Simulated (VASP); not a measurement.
# CF4 in VASP: relaxation of the atoms with r2SCAN+D3(BJ)

Aim: the relaxation of the atoms of CF4 with r2SCAN+D3(BJ).

Everything below comes from runs of VASP 6.6.1. Logs are shortened: lines on timing, memory, paths and dates and some standing lists are left out, and cuts for length are marked.

### 1 The cell of the first run

The cell holds an amorphous packing of atoms, 40 atoms: a = 8.996 Å, b = 8.996 Å, c = 8.996 Å, α = 90.00°, β = 90.00°, γ = 90.00°.

### 2 Relaxation of the atoms, r2SCAN+D3(BJ)

Input file POSCAR:

```
CF4
1.0
    8.9958830000      0.0000000000      0.0000000000
    0.0000000000      8.9958830000      0.0000000000
    0.0000000000      0.0000000000      8.9958830000
C F
8 32
Direct
    0.3575428000      0.9519428000      0.4993809000
    0.8743588000      0.7134970000      0.1359101000
    0.5386621000      0.4321874000      0.3972959000
    0.9193752000      0.1726197000      0.4435967000
    0.4192101000      0.2643938000      0.9462471000
    0.9003508000      0.1780702000      0.9082472000
    0.5497126000      0.8322145000      0.9045909000
    0.1755385000      0.7185118000      0.8155625000
    0.5006511000      0.9844640000      0.5165737000
    0.3238654000      0.9524136000      0.3555100000
    0.3302974000      0.8181675000      0.5559059000
    0.2753570000      1.0527262000      0.5695340000
    1.0016742000      0.7874002000      0.1486503000
    0.8724380000      0.6016808000      0.2324849000
    0.7614810000      0.8046605000      0.1638575000
    0.8618418000      0.6602464000     -0.0013521000
    0.6238445000      0.5173101000      0.4829190000
    0.4539682000      0.3459520000      0.4822878000
    0.4527388000      0.5176789000      0.3127877000
    0.6240967000      0.3478088000      0.3111891000
    0.8005516000      0.1891641000      0.5298548000
    1.0387229000      0.1505321000      0.5278671000
    0.8997751000      0.0563660000      0.3545229000
    0.9384511000      0.2944165000      0.3621421000
    0.3445636000      0.3833266000      0.9922483000
    0.3881015000      0.1497086000      1.0340696000
    0.3799491000      0.2322346000      0.8074754000
    0.5642263000      0.2923053000      0.9511951000
    0.7969987000      0.1451286000      0.8079157000
    0.9626509000      0.3076234000      0.8740725000
    0.8380959000      0.1871007000      1.0419484000
    1.0036578000      0.0724281000      0.9090521000
    0.5033144000      0.8471197000      1.0440838000
    0.4764751000      0.9268799000      0.8179424000
    0.6944954000      0.8608690000      0.8975140000
    0.5245655000      0.6939894000      0.8588233000
    0.2901156000      0.7813568000      0.8845251000
    0.1061781000      0.6270560000      0.9086119000
    0.0816915000      0.8233380000      0.7704246000
    0.2241690000      0.6422965000      0.6986885000
```

Input file INCAR.step1:

```
  PREC = Accurate
  ENCUT = 520
  ISMEAR = -1
  SIGMA = 0.05
  LREAL = Auto
  LASPH = T
  NELM = 100
  GGA = PE
  ALGO = Normal
  EDIFF = 1E-4
  LWAVE = T
  LCHARG = F
  LUSENCCL = F
```

Input file INCAR.step2:

```
  PREC = Accurate
  ENCUT = 520
  EDIFF = 1E-6
  ISMEAR = -1
  SIGMA = 0.05
  LREAL = Auto
  LASPH = T
  NELM = 100
  ALGO = Normal
  ISIF = 2
  LWAVE = F
  LCHARG = F
  METAGGA = R2SCAN
  LMIXTAU = T
  IVDW = 12
  VDW_S6 = 1.0
  VDW_S8 = 0.78981345
  VDW_A1 = 0.49484001
  VDW_A2 = 5.73083694
  IBRION = 2
  NSW = 35
  EDIFFG = -0.3
  ISTART = 1
  LUSENCCL = F
```

Input file KPOINTS:

```
Automatic mesh
0
Gamma
  1 1 1
```

Potentials or basis: VASP PAW PBE potentials, release 64 (C, F).

Run with:

```console
$ cat potpaw_PBE.64/C/POTCAR potpaw_PBE.64/F/POTCAR > POTCAR
$ cp INCAR.step1 INCAR
$ mpirun -np 1 vasp_gam > vasp.out
$ cp INCAR.step2 INCAR
$ mpirun -np 1 vasp_gam > vasp.out
```

OUTCAR:

```text
PREC = Accurate
   ENCUT = 520
   EDIFF = 1E-6
   ISMEAR = -1
   LREAL = Auto
   LASPH = T
   NELM = 100
   ISIF = 2
   METAGGA = R2SCAN
   IVDW = 12
   IBRION = 2
   NSW = 35
   EDIFFG = -0.3
   ISTART = 1
 IVDW          = 12

 ion  position               nearest neighbor table
   1  0.358  0.952  0.499-   9 1.33  11 1.33  10 1.33  12 1.33
   2  0.874  0.713  0.136-  13 1.33  16 1.33  15 1.33  14 1.33
   3  0.539  0.432  0.397-  20 1.33  18 1.33  17 1.33  19 1.33
   4  0.919  0.173  0.444-  24 1.33  21 1.33  23 1.33  22 1.33
   5  0.419  0.264  0.946-  25 1.33  27 1.33  26 1.33  28 1.33
   6  0.900  0.178  0.908-  29 1.33  31 1.33  32 1.33  30 1.33
   7  0.550  0.832  0.905-  35 1.33  33 1.33  36 1.33  34 1.33
   8  0.176  0.719  0.816-  38 1.33  39 1.33  40 1.33  37 1.33
   9  0.501  0.984  0.517-   1 1.33
  10  0.324  0.952  0.356-   1 1.33
  11  0.330  0.818  0.556-   1 1.33
  12  0.275  0.053  0.570-   1 1.33
  13  0.002  0.787  0.149-   2 1.33
  14  0.872  0.602  0.232-   2 1.33
[... 24 lines left out ...]
  39  0.082  0.823  0.770-   8 1.33
  40  0.224  0.642  0.699-   8 1.33

  LATTYP: Found a simple cubic cell.
 ALAT       =     8.9958830000

  Lattice vectors:

 A1 = (   8.9958830000,   0.0000000000,   0.0000000000)
 A2 = (   0.0000000000,   8.9958830000,   0.0000000000)
 A3 = (   0.0000000000,   0.0000000000,   8.9958830000)

Analysis of symmetry for initial positions (statically):
=====================================================================
 Subroutine PRICEL returns:
 Original cell was already a primitive cell.

 Routine SETGRP: Setting up the symmetry group for a
 simple cubic supercell.

 Subroutine GETGRP returns: Found  1 space group operations
 (whereof  1 operations were pure point group operations)
 out of a pool of 48 trial point group operations.

The static configuration has the point symmetry C_1 .

Analysis of symmetry for dynamics (positions and initial velocities):
=====================================================================
 Subroutine PRICEL returns:
 Original cell was already a primitive cell.

 Routine SETGRP: Setting up the symmetry group for a
 simple cubic supercell.

 Subroutine GETGRP returns: Found  1 space group operations
 (whereof  1 operations were pure point group operations)
 out of a pool of 48 trial point group operations.

The dynamic configuration has the point symmetry C_1 .

 Subroutine INISYM returns: Found  1 space group operations
 (whereof  1 operations are pure point group operations),
 and found     1 'primitive' translations

----------------------------------------------------------------------------------------

                                     Primitive cell

  volume of cell :     728.0000

  direct lattice vectors                    reciprocal lattice vectors
     8.995883000  0.000000000  0.000000000     0.111161962  0.000000000  0.000000000
     0.000000000  8.995883000  0.000000000     0.000000000  0.111161962  0.000000000
     0.000000000  0.000000000  8.995883000     0.000000000  0.000000000  0.111161962

  length of vectors
     8.995883000  8.995883000  8.995883000     0.111161962  0.111161962  0.111161962

  position of ions in fractional coordinates (direct lattice)
     0.357542800  0.951942800  0.499380900
     0.874358800  0.713497000  0.135910100
     0.538662100  0.432187400  0.397295900
     0.919375200  0.172619700  0.443596700
     0.419210100  0.264393800  0.946247100
     0.900350800  0.178070200  0.908247200
[... 32 lines left out ...]
     0.081691500  0.823338000  0.770424600
     0.224169000  0.642296500  0.698688500

  ion indices of the primitive-cell ions
   primitive index   ion index
                 1           1
                 2           2
                 3           3
                 4           4
                 5           5
                 6           6
[... 32 lines left out ...]
                39          39
                40          40

----------------------------------------------------------------------------------------

 KPOINTS: Automatic mesh

Automatic generation of k-mesh.
 Grid dimensions read from file:
 generate k-points for:    1    1    1

 Generating k-lattice:

  Cartesian coordinates                     Fractional coordinates (reciprocal lattice)
     0.111161962  0.000000000  0.000000000     1.000000000  0.000000000  0.000000000
     0.000000000  0.111161962  0.000000000     0.000000000  1.000000000  0.000000000
     0.000000000  0.000000000  0.111161962     0.000000000  0.000000000  1.000000000

  Length of vectors
     0.111161962  0.111161962  0.111161962

  Shift w.r.t. Gamma in fractional coordinates (k-lattice)
     0.000000000  0.000000000  0.000000000

 Subroutine IBZKPT returns following result:
 ===========================================

 Found      1 irreducible k-points:

 Following reciprocal coordinates:
            Coordinates               Weight
  0.000000  0.000000  0.000000      1.000000
   k-points           NKPTS =      1   k-points in BZ     NKDIM =      1   number of bands    NBANDS=    153
   number of dos      NEDOS =    301   number of ions     NIONS =     40
   total plane-waves  NPLWV = 343000
   dimension x,y,z NGX =    70 NGY =   70 NGZ =   70
   dimension x,y,z NGXF=   140 NGYF=  140 NGZF=  140
   ions per type =               8  32
   NGX,Y,Z   is equivalent  to a cutoff of  12.94, 12.94, 12.94 a.u.
   NGXF,Y,Z  is equivalent  to a cutoff of  25.87, 25.87, 25.87 a.u.
 SYSTEM =  unknown system
   PREC   = accura    normal or accurate (medium, high low for compatibility)
   ISTART =      1    job   : 0-new  1-cont  2-samecut
   ICHARG =      0    charge: 1-file 2-atom 10-const
   ISPIN  =      1    spin polarized calculation?
   LNONCOLLINEAR =      F non collinear calculations
   LSORBIT =      F    spin-orbit coupling
   LASPH  =      T    aspherical Exc in radial PAW
   ENCUT  =  520.0 eV  38.22 Ry    6.18 a.u.  16.73 16.73 16.73*2*pi/ulx,y,z
   NELM   =    100;   NELMIN=  2; NELMDL=  0     # of ELM steps
   EDIFF  = 0.1E-05   stopping-criterion for ELM
   LREAL  =      T    real-space projection
   EDIFFG = -.3E+00   stopping-criterion for IOM
   NSW    =     35    number of steps for IOM
   IBRION =      2    ionic relax: 0-MD 1-quasi-New 2-CG
   NFREE  =      1    steps in history (QN), initial steepest desc. (CG)
   ISIF   =      2    stress and relaxation
   ISYM   =      2    0-nonsym 1-usesym 2-fastsym
   POTIM  = 0.5000    time-step for ionic-motion
   TEBEG  =    0.0;   TEEND  =   0.0 temperature during run
   PSTRESS=    0.0 pullay stress
   NELECT =     256.0000    total number of electrons
   NUPDOWN=      -1.0000    fix difference up-down
   EMIN   =  10.00;   EMAX   =-10.00  energy-range for DOS
   EFERMI =   0.00;   METHOD = LEGACY
   ISMEAR =    -1;   SIGMA  =   0.05  broadening in eV -4-tet -1-fermi 0-gaus
   EFERMI_NEDOS =   21; number of points for ismear=-14 and -15
   IALGO  =     38    algorithm
   IMIX   =      4    mixing-type and parameters
     AMIX     =   0.40;   BMIX     =  1.00
     AMIX_MAG =   1.60;   BMIX_MAG =  1.00
  volume/ion in A,a.u.               =      18.20       122.82
  Fermi-wavevector in a.u.,A,eV,Ry     =   1.155521  2.183617 18.166878  1.335228
  Thomas-Fermi vector in A             =   2.292148
   LORBIT       =      0    0 simple, 1 ext, 2 COOP (PROOUT), +10 PAW based schemes
   METAGGA = R2SCAN    functional components
   LHFCALC =     F    Hartree Fock is set to
   AEXX    =    0.0000 exact exchange contribution
   IVDW    =    12    specifies the selected vdW correction
   LEPSILON=     F    determine dielectric tensor
   LRPA    =     F    only Hartree local field effects (RPA)
 conjugate gradient relaxation of ions
 non-spin polarized calculation
  energy-cutoff  :      520.00
  volume of cell :      728.00
 maximum number of plane-waves:      9775
 NGX is ok and might be reduce to    70
   NGX = 33   NGY = 33   NGZ = 33

--------------------------------------- Ionic step        1  -------------------------------------------

 number of electron     255.9999938 magnetization

 Free energy of the ion-electron system (eV)
  ---------------------------------------------------
  ext. energy  EPLUGINS =         0.00000000
  ---------------------------------------------------
  free energy    TOTEN  =      -253.72272884 eV

  energy without entropy =     -253.72272884  energy(sigma->0) =     -253.72272884

------------------------ aborting loop because EDIFF is reached ----------------------------------------

 Edisp (eV)   -0.58407

 E8    (eV) :    -0.0959

  FORCE on cell =-STRESS in cart. coord.  units (eV):
  Direction    XX          YY          ZZ          XY          YZ          ZX
  --------------------------------------------------------------------------------------
  -------------------------------------------------------------------------------------
  Total       9.25288     4.48218     4.26597    -0.05025    -1.48165    -0.60013
  in kB      20.36368     9.86434     9.38851    -0.11058    -3.26080    -1.32077
  external pressure =       13.21 kB  Pullay stress =        0.00 kB
[... 211 lines left out ...]
  FREE ENERGIE OF THE ION-ELECTRON SYSTEM (eV)
  ---------------------------------------------------
  free  energy   TOTEN  =      -254.4534974568 eV

  energy  without entropy=     -254.4534974567  energy(sigma->0) =     -254.45349746

[... ionic steps 4 to 21 ...]

--------------------------------------- Ionic step       22  -------------------------------------------

 number of electron     255.9999980 magnetization

------------------------ aborting loop because EDIFF is reached ----------------------------------------

 Edisp (eV)   -0.58248

 E8    (eV) :    -0.0955
[... 145 lines left out ...]
  energy  without entropy=     -255.2529340952  energy(sigma->0) =     -255.25293410

--------------------------------------- Ionic step       24  -------------------------------------------

 number of electron     255.9999967 magnetization

 Free energy of the ion-electron system (eV)
  ---------------------------------------------------
  ext. energy  EPLUGINS =         0.00000000
  ---------------------------------------------------
  free energy    TOTEN  =      -254.68460303 eV

  energy without entropy =     -254.68460303  energy(sigma->0) =     -254.68460303

 E-fermi :  -5.5852     XC(G=0):  -6.5623

 val. band max:       -6.9015181710   @ k =   0.0000   0.0000   0.0000
 cond. band min:       2.9991657729   @ k =   0.0000   0.0000   0.0000
 fundamental gap:      9.9006839439
 Fermi energy:        -5.5852465942

 k-point     1 :       0.0000    0.0000    0.0000
  band No.  band energies     occupation
      1     -32.7670      2.00000
      2     -32.7151      2.00000
      3     -32.7060      2.00000
      4     -32.6834      2.00000
      5     -32.6739      2.00000
      6     -32.6554      2.00000
[... 132 lines left out ...]
    139       6.3618      0.00000
    140       6.3978      0.00000
 [bands above 140 left out]

------------------------ aborting loop because EDIFF is reached ----------------------------------------

 Edisp (eV)   -0.58237

 E8    (eV) :    -0.0955

  FORCE on cell =-STRESS in cart. coord.  units (eV):
  Direction    XX          YY          ZZ          XY          YZ          ZX
  --------------------------------------------------------------------------------------
  -------------------------------------------------------------------------------------
  Total       0.07721    -1.45604    -0.38467    -0.38639    -0.46119     0.00736
  in kB       0.16991    -3.20445    -0.84659    -0.85037    -1.01499     0.01619
  external pressure =       -1.29 kB  Pullay stress =        0.00 kB
[... 55 lines left out ...]
  FREE ENERGIE OF THE ION-ELECTRON SYSTEM (eV)
  ---------------------------------------------------
  free  energy   TOTEN  =      -255.2669754847 eV

  energy  without entropy=     -255.2669754847  energy(sigma->0) =     -255.26697548

 reached required accuracy - stopping structural energy minimisation
```

Wall time 26 min (1 × NVIDIA H100 80GB with 1 thread of Intel Xeon Platinum 8481C at 2.70GHz (Sapphire Rapids), shared host); peak memory 1.6 GiB.

Results:

- Free energy: -255.2670 eV
- Energy gained by relaxing: 24.0 meV/atom
- Ionic steps: 24
- Pressure after relaxing: -0.1 GPa
- Largest force after relaxing: 0.254 eV/Å
- Band gap on the k mesh: 9.90 eV
- Dispersion energy per atom: -0.015 eV

Forces on the atoms (eV/Å):
```
C    0.008  0.063 -0.066
C   -0.087 -0.006  0.044
C   -0.055  0.015 -0.025
C    0.000  0.006  0.071
C    0.018  0.091  0.009
C   -0.026  0.061 -0.058
C   -0.172 -0.061 -0.176
C   -0.044  0.032  0.085
F    0.019 -0.021 -0.072
F    0.015  0.045  0.004
F    0.034 -0.038  0.009
F   -0.014 -0.034 -0.014
F    0.049 -0.020 -0.042
F    0.063 -0.003  0.141
F   -0.025 -0.060  0.077
F   -0.047 -0.030  0.076
F    0.051  0.019  0.015
F   -0.011 -0.033  0.006
F   -0.038  0.054  0.007
F   -0.004 -0.010 -0.092
F   -0.016  0.003 -0.012
F    0.011 -0.012  0.012
F    0.013 -0.022 -0.016
F    0.002  0.014 -0.007
F   -0.043  0.037  0.023
F   -0.025 -0.041  0.045
F   -0.032  0.015 -0.037
F    0.001  0.023  0.006
F    0.035  0.069 -0.034
F    0.063  0.027  0.048
F   -0.024 -0.005  0.038
F    0.057 -0.061 -0.011
F    0.043  0.053  0.119
F   -0.019 -0.116  0.010
F    0.092  0.013  0.096
F   -0.060  0.084 -0.109
F   -0.057 -0.219 -0.075
F    0.064  0.156  0.013
F   -0.030 -0.133  0.015
F    0.189  0.045 -0.124
```

Stress tensor (GPa, compression positive):
```
 0.02 -0.09  0.00
-0.09 -0.32 -0.10
 0.00 -0.10 -0.08
```

The path:
```csv
step,energy change (eV),largest force (eV/Å),pressure (GPa)
1,0.0000,1.8121,1.32
2,-0.1186,2.1336,0.11
3,-0.1467,1.3537,0.45
4,-0.2535,1.2823,0.19
5,-0.2537,1.1936,0.20
6,-0.3591,0.7918,0.64
7,-0.3674,0.8925,0.80
8,-0.4598,0.7539,0.60
9,-0.5447,1.2453,0.02
10,-0.5504,0.9961,0.14
11,-0.6294,0.8874,-0.08
12,-0.6688,0.9478,-0.36
13,-0.7535,0.8090,-0.28
14,-0.8422,0.6432,-0.13
15,-0.8456,0.8164,-0.09
16,-0.8824,0.4758,-0.02
17,-0.8824,0.4975,-0.02
18,-0.8975,0.3436,-0.07
19,-0.9003,0.4341,-0.11
20,-0.9136,0.3148,-0.15
21,-0.9298,0.5276,-0.27
22,-0.9445,0.3227,-0.20
23,-0.9461,0.4025,-0.17
24,-0.9602,0.2539,-0.13
```

Final structure:
```cif
data_structure
_symmetry_space_group_name_H-M 'P 1'
_symmetry_Int_Tables_number 1
_cell_length_a 8.9959
_cell_length_b 8.9959
_cell_length_c 8.9959
_cell_angle_alpha 90.000
_cell_angle_beta 90.000
_cell_angle_gamma 90.000
_cell_volume 728.00
loop_
_atom_site_label
_atom_site_type_symbol
_atom_site_fract_x
_atom_site_fract_y
_atom_site_fract_z
_atom_site_occupancy
C1 C 0.37604 0.95963 0.48705 1
C2 C 0.87023 0.70717 0.15621 1
C3 C 0.53700 0.43286 0.39562 1
C4 C 0.90937 0.17742 0.43735 1
C5 C 0.41469 0.26996 0.94764 1
C6 C 0.90435 0.17996 0.91410 1
C7 C 0.57404 0.84389 0.89392 1
C8 C 0.14943 0.69218 0.81926 1
F1 F 0.52084 0.99121 0.49064 1
F2 F 0.32554 0.97363 0.34814 1
F3 F 0.35424 0.82031 0.53274 1
F4 F 0.30322 0.05282 0.57606 1
F5 F 0.99949 0.77791 0.14131 1
F6 F 0.88401 0.59714 0.25426 1
F7 F 0.76794 0.80371 0.20338 1
F8 F 0.82781 0.64980 0.02625 1
F9 F 0.62621 0.51442 0.48112 1
F10 F 0.45384 0.34469 0.48096 1
F11 F 0.44918 0.52212 0.31617 1
F12 F 0.61812 0.35020 0.30304 1
F13 F 0.78135 0.19593 0.50981 1
F14 F 0.01875 0.15898 0.53591 1
F15 F 0.90010 0.05756 0.35078 1
F16 F 0.93763 0.29682 0.35446 1
F17 F 0.33850 0.38871 0.99366 1
F18 F 0.38494 0.15505 0.03627 1
F19 F 0.37602 0.23731 0.80873 1
F20 F 0.55984 0.30000 0.95303 1
F21 F 0.79994 0.14666 0.81458 1
F22 F 0.96485 0.31061 0.87866 1
F23 F 0.84393 0.18826 0.04915 1
F24 F 0.00908 0.07512 0.91365 1
F25 F 0.51745 0.85162 0.03002 1
F26 F 0.50028 0.93750 0.80478 1
F27 F 0.71664 0.88280 0.89444 1
F28 F 0.56148 0.70476 0.84374 1
F29 F 0.23805 0.77970 0.90079 1
F30 F 0.08403 0.59138 0.90611 1
F31 F 0.04724 0.77732 0.75330 1
F32 F 0.22808 0.62009 0.71708 1
```

Levels at points of the mesh, in eV from the valence-band top:
```csv
k point,band 124,band 125,band 126,band 127,band 128,band 129,band 130,band 131,band 132,band 133
"(0.00, 0.00, 0.00)",-0.13,-0.12,-0.09,-0.08,0.00,9.90,11.77,11.87,11.91,12.00
```

Caveat: the k points lie up to 0.70 Å⁻¹ apart; the PAW data sets were made with another functional, which shifts forces and pressure a little; the relaxation stopped at a loose force limit of 0.3 eV/Å, so its end isn't a converged minimum.
